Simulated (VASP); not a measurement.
# BaZrO3 (Pm-3m) in VASP: single point with PBEsol

Aim: the single point of BaZrO3 with PBEsol.

All numbers are computed with VASP 6.6.1; they aren't measurements. Logs are shortened: lines on timing, memory, paths and dates and some standing lists are left out, and cuts for length are marked.

## Step 1: The cell of the first run

The structure is cubic, space group Pm-3m (No. 221). The conventional cell has a = 4.141 Å, b = 4.141 Å, c = 4.141 Å, α = 90.00°, β = 90.00°, γ = 90.00°. Within 3.9 Å of Ba (site symmetry m-3m) lie 12 O at 2.93 Å and 8 Zr at 3.59 Å. Within 2.7 Å of Zr (site symmetry m-3m) lie 6 O at 2.07 Å. Within 2.7 Å of O (site symmetry 4/mmm) lie 2 Zr at 2.07 Å.

## Step 2: Single point, PBEsol

Input file INCAR:

```
PREC = Accurate ; ENCUT = 1340
EDIFF = 1E-6 ; ISMEAR = 0
SIGMA = 0.01 ; LREAL = False
LASPH = True ; NELM = 120
ALGO = Normal ; ISIF = 2
LWAVE = False ; LCHARG = False
GGA = PS ; NBANDS = 28
GGA_COMPAT = False
```

Input file KPOINTS:

```
regular mesh
0
Gamma
  6 6 6
```

Input file POSCAR:

```
BaZrO3
1.0
    4.1408837238      0.0000000000      0.0000000000
    0.0000000000      4.1408837238      0.0000000000
    0.0000000000      0.0000000000      4.1408837238
Ba Zr O
1 1 3
Direct
    0.0000000000      0.0000000000      0.0000000000
    0.5000000000      0.5000000000      0.5000000000
    0.0000000000      0.5000000000      0.5000000000
    0.5000000000      0.0000000000      0.5000000000
    0.5000000000      0.5000000000      0.0000000000
```

Potentials or basis: VASP PAW PBE potentials, release 64 (Ba_sv, Zr_sv, O_h).

Started as:

```
$ cat potpaw_PBE.64/Ba_sv/POTCAR potpaw_PBE.64/Zr_sv/POTCAR potpaw_PBE.64/O_h/POTCAR > POTCAR
$ mpirun -np 1 vasp_std > vasp.out
```

OUTCAR:

```text
PREC = Accurate
   ENCUT = 1340
   EDIFF = 1E-6
   ISMEAR = 0
   LREAL = False
   LASPH = True
   NELM = 120
   ISIF = 2
   GGA = PS

 ion  position               nearest neighbor table
   1  0.000  0.000  0.000-   3 2.93   4 2.93   5 2.93   3 2.93   4 2.93   3 2.93   5 2.93   3 2.93
                             4 2.93   5 2.93   4 2.93   5 2.93   2 3.59   2 3.59   2 3.59   2 3.59
   2  0.500  0.500  0.500-   3 2.07   4 2.07   5 2.07   5 2.07   4 2.07   3 2.07   1 3.59   1 3.59
                             1 3.59   1 3.59   1 3.59   1 3.59   1 3.59   1 3.59
   3  0.000  0.500  0.500-   2 2.07   2 2.07   1 2.93   1 2.93   1 2.93   1 2.93
   4  0.500  0.000  0.500-   2 2.07   2 2.07   1 2.93   1 2.93   1 2.93   1 2.93
   5  0.500  0.500  0.000-   2 2.07   2 2.07   1 2.93   1 2.93   1 2.93   1 2.93

  LATTYP: Found a simple cubic cell.
 ALAT       =     4.1408837238

  Lattice vectors:

 A1 = (   4.1408837238,   0.0000000000,   0.0000000000)
 A2 = (   0.0000000000,   4.1408837238,   0.0000000000)
 A3 = (   0.0000000000,   0.0000000000,   4.1408837238)

Analysis of symmetry for initial positions (statically):
=====================================================================
 Subroutine PRICEL returns:
 Original cell was already a primitive cell.

 Routine SETGRP: Setting up the symmetry group for a
 simple cubic supercell.

 Subroutine GETGRP returns: Found 48 space group operations
 (whereof 48 operations were pure point group operations)
 out of a pool of 48 trial point group operations.

The static configuration has the point symmetry O_h .

Analysis of symmetry for dynamics (positions and initial velocities):
=====================================================================
 Subroutine PRICEL returns:
 Original cell was already a primitive cell.

 Routine SETGRP: Setting up the symmetry group for a
 simple cubic supercell.

 Subroutine GETGRP returns: Found 48 space group operations
 (whereof 48 operations were pure point group operations)
 out of a pool of 48 trial point group operations.

The dynamic configuration has the point symmetry O_h .

 Subroutine INISYM returns: Found 48 space group operations
 (whereof 48 operations are pure point group operations),
 and found     1 'primitive' translations

----------------------------------------------------------------------------------------

                                     Primitive cell

  volume of cell :      71.0034

  direct lattice vectors                    reciprocal lattice vectors
     4.140883724  0.000000000  0.000000000     0.241494344  0.000000000  0.000000000
     0.000000000  4.140883724  0.000000000     0.000000000  0.241494344  0.000000000
     0.000000000  0.000000000  4.140883724     0.000000000  0.000000000  0.241494344

  length of vectors
     4.140883724  4.140883724  4.140883724     0.241494344  0.241494344  0.241494344

  position of ions in fractional coordinates (direct lattice)
     0.000000000  0.000000000  0.000000000
     0.500000000  0.500000000  0.500000000
     0.000000000  0.500000000  0.500000000
     0.500000000  0.000000000  0.500000000
     0.500000000  0.500000000  0.000000000

  ion indices of the primitive-cell ions
   primitive index   ion index
                 1           1
                 2           2
                 3           3
                 4           4
                 5           5

----------------------------------------------------------------------------------------

 KPOINTS: regular mesh

Automatic generation of k-mesh.
 Grid dimensions read from file:
 generate k-points for:    6    6    6

 Generating k-lattice:

  Cartesian coordinates                     Fractional coordinates (reciprocal lattice)
     0.040249057  0.000000000  0.000000000     0.166666667  0.000000000  0.000000000
     0.000000000  0.040249057  0.000000000     0.000000000  0.166666667  0.000000000
     0.000000000  0.000000000  0.040249057     0.000000000  0.000000000  0.166666667

  Length of vectors
     0.040249057  0.040249057  0.040249057

  Shift w.r.t. Gamma in fractional coordinates (k-lattice)
     0.000000000  0.000000000  0.000000000

 Subroutine IBZKPT returns following result:
 ===========================================

 Found     20 irreducible k-points:

 Following reciprocal coordinates:
            Coordinates               Weight
  0.000000  0.000000  0.000000      1.000000
  0.166667  0.000000  0.000000      6.000000
  0.333333  0.000000  0.000000      6.000000
  0.500000  0.000000  0.000000      3.000000
  0.166667  0.166667  0.000000     12.000000
  0.333333  0.166667  0.000000     24.000000
[... 12 lines left out ...]
  0.500000  0.500000  0.333333      6.000000
  0.500000  0.500000  0.500000      1.000000
   k-points           NKPTS =     20   k-points in BZ     NKDIM =     20   number of bands    NBANDS=     28
   number of dos      NEDOS =    301   number of ions     NIONS =      5
   total plane-waves  NPLWV = 125000
   dimension x,y,z NGX =    50 NGY =   50 NGZ =   50
   dimension x,y,z NGXF=   100 NGYF=  100 NGZF=  100
   ions per type =               1   1   3
   NGX,Y,Z   is equivalent  to a cutoff of  20.07, 20.07, 20.07 a.u.
   NGXF,Y,Z  is equivalent  to a cutoff of  40.15, 40.15, 40.15 a.u.
 SYSTEM =  unknown system
   PREC   = accura    normal or accurate (medium, high low for compatibility)
   ISTART =      0    job   : 0-new  1-cont  2-samecut
   ICHARG =      2    charge: 1-file 2-atom 10-const
   ISPIN  =      1    spin polarized calculation?
   LNONCOLLINEAR =      F non collinear calculations
   LSORBIT =      F    spin-orbit coupling
   LASPH  =      T    aspherical Exc in radial PAW
   ENCUT  = 1340.0 eV  98.49 Ry    9.92 a.u.  12.36 12.36 12.36*2*pi/ulx,y,z
   NELM   =    120;   NELMIN=  2; NELMDL= -5     # of ELM steps
   EDIFF  = 0.1E-05   stopping-criterion for ELM
   LREAL  =      F    real-space projection
   EDIFFG = 0.1E-04   stopping-criterion for IOM
   NSW    =      0    number of steps for IOM
   IBRION =     -1    ionic relax: 0-MD 1-quasi-New 2-CG
   NFREE  =      0    steps in history (QN), initial steepest desc. (CG)
   ISIF   =      2    stress and relaxation
   ISYM   =      2    0-nonsym 1-usesym 2-fastsym
   POTIM  = 0.5000    time-step for ionic-motion
   TEBEG  =    0.0;   TEEND  =   0.0 temperature during run
   PSTRESS=    0.0 pullay stress
   NELECT =      40.0000    total number of electrons
   NUPDOWN=      -1.0000    fix difference up-down
   EMIN   =  10.00;   EMAX   =-10.00  energy-range for DOS
   EFERMI =   0.00;   METHOD = LEGACY
   ISMEAR =     0;   SIGMA  =   0.01  broadening in eV -4-tet -1-fermi 0-gaus
   EFERMI_NEDOS =   21; number of points for ismear=-14 and -15
   IALGO  =     38    algorithm
   IMIX   =      4    mixing-type and parameters
     AMIX     =   0.40;   BMIX     =  1.00
     AMIX_MAG =   1.60;   BMIX_MAG =  1.00
  volume/ion in A,a.u.               =      14.20        95.83
  Fermi-wavevector in a.u.,A,eV,Ry     =   1.352078  2.555057 24.873019  1.828115
  Thomas-Fermi vector in A             =   2.479447
   LORBIT       =      0    0 simple, 1 ext, 2 COOP (PROOUT), +10 PAW based schemes
   GGA     = PS    functional components
   LHFCALC =     F    Hartree Fock is set to
   AEXX    =    0.0000 exact exchange contribution
   IVDW    =     0    specifies the selected vdW correction
   LEPSILON=     F    determine dielectric tensor
   LRPA    =     F    only Hartree local field effects (RPA)
 non-spin polarized calculation
 Gauss-broadening in eV      SIGMA  =   0.01
  energy-cutoff  :     1340.00
  volume of cell :       71.00
 maximum number of plane-waves:      8024
 NGX is ok and might be reduce to    50
   NGX = 25   NGY = 25   NGZ = 25

 number of electron      40.0000002 magnetization

 Free energy of the ion-electron system (eV)
  ---------------------------------------------------
  ext. energy  EPLUGINS =         0.00000000
  ---------------------------------------------------
  free energy    TOTEN  =       -43.59330862 eV

  energy without entropy =      -43.59330862  energy(sigma->0) =      -43.59330862

 E-fermi :   4.2869     XC(G=0): -11.2108

 val. band max:        4.2193472738   @ k =   0.5000   0.5000   0.5000
 cond. band min:       7.4032655163   @ k =   0.0000   0.0000   0.0000
 fundamental gap:      3.1839182425
 Fermi energy:         4.2869056201

 k-point     1 :       0.0000    0.0000    0.0000
  band No.  band energies     occupation
      1     -42.4278      2.00000
      2     -20.9117      2.00000
      3     -20.6917      2.00000
      4     -20.6917      2.00000
      5     -20.6917      2.00000
      6     -12.1252      2.00000
[... 20 lines left out ...]
     27      12.0820      0.00000
     28      12.0820      0.00000

 k-point     2 :       0.1667    0.0000    0.0000
  band No.  band energies     occupation
      1     -42.4267      2.00000
      2     -20.9854      2.00000
      3     -20.6895      2.00000
      4     -20.6895      2.00000
      5     -20.6764      2.00000
      6     -12.1460      2.00000
[... 20 lines left out ...]
     27      12.0842      0.00000
     28      12.6112      0.00000

 k-point     3 :       0.3333    0.0000    0.0000
  band No.  band energies     occupation
      1     -42.4246      2.00000
      2     -21.1267      2.00000
      3     -20.6851      2.00000
      4     -20.6851      2.00000
      5     -20.6440      2.00000
      6     -12.2811      2.00000
[... 20 lines left out ...]
     27      12.0827      0.00000
     28      12.3250      0.00000

 k-point     4 :       0.5000    0.0000    0.0000
  band No.  band energies     occupation
      1     -42.4236      2.00000
      2     -21.1944      2.00000
      3     -20.6829      2.00000
      4     -20.6829      2.00000
      5     -20.6274      2.00000
      6     -12.3538      2.00000
[... 454 lines left out ...]
     27      12.6744      0.00000
     28      13.4001      0.00000

 k-point    19 :       0.5000    0.5000    0.3333
  band No.  band energies     occupation
      1     -42.4164      2.00000
      2     -20.9764      2.00000
      3     -20.9764      2.00000
      4     -20.9023      2.00000
      5     -20.7630      2.00000
      6     -11.0969      2.00000
[... 20 lines left out ...]
     27      12.9510      0.00000
     28      13.7618      0.00000

 k-point    20 :       0.5000    0.5000    0.5000
  band No.  band energies     occupation
      1     -42.4153      2.00000
      2     -20.9733      2.00000
      3     -20.9733      2.00000
      4     -20.9733      2.00000
      5     -20.7519      2.00000
      6     -10.7673      2.00000
[... 20 lines left out ...]
     27      13.6286      0.00000
     28      13.6286      0.00000

------------------------ aborting loop because EDIFF is reached ----------------------------------------

  FORCE on cell =-STRESS in cart. coord.  units (eV):
  Direction    XX          YY          ZZ          XY          YZ          ZX
  --------------------------------------------------------------------------------------
  -------------------------------------------------------------------------------------
  Total        2.7337712      2.7337712      2.7337712      0.0000000      0.0000000      0.0000000
  in kB       61.6869988     61.6869988     61.6869988      0.0000000      0.0000000      0.0000000
  external PRESSURE =      61.6869988 kB  Pullay stress =       0.0000000 kB

 VOLUME and BASIS-vectors are now :
 -----------------------------------------------------------------------------
  energy-cutoff  :     1340.00
  volume of cell :       71.00
      direct lattice vectors                 reciprocal lattice vectors
     4.140883724  0.000000000  0.000000000     0.241494344  0.000000000  0.000000000
     0.000000000  4.140883724  0.000000000     0.000000000  0.241494344  0.000000000
     0.000000000  0.000000000  4.140883724     0.000000000  0.000000000  0.241494344

 POSITION                                       TOTAL-FORCE (eV/Angst)
 -----------------------------------------------------------------------------------
      0.00000      0.00000      0.00000         0.000000      0.000000      0.000000
      2.07044      2.07044      2.07044         0.000000      0.000000      0.000000
      0.00000      2.07044      2.07044         0.000000      0.000000      0.000000
      2.07044      0.00000      2.07044         0.000000      0.000000      0.000000
      2.07044      2.07044      0.00000         0.000000      0.000000      0.000000
 -----------------------------------------------------------------------------------
    total drift:                                0.000000     -0.000000      0.000000

  FREE ENERGIE OF THE ION-ELECTRON SYSTEM (eV)
  ---------------------------------------------------
  free  energy   TOTEN  =       -43.5933086203 eV

  energy  without entropy=      -43.5933086203  energy(sigma->0) =      -43.59330862
```

Wall time 3.5 min (1 thread of AMD EPYC 7R43 (Zen 3), shared host); peak memory 0.42 GiB.

What came out:

| Quantity | Value |
| --- | --- |
| Free energy | -43.5933 eV |
| Pressure | 6.2 GPa |
| Band gap on the k mesh | 3.18 eV (least direct gap 3.35 eV) |

Caveat: the cell stands under pressure; the PAW data sets were made with another functional, which shifts forces and pressure a little; spin-orbit coupling is left out, which moves the levels of the heavy elements. A k mesh can miss the band edges.
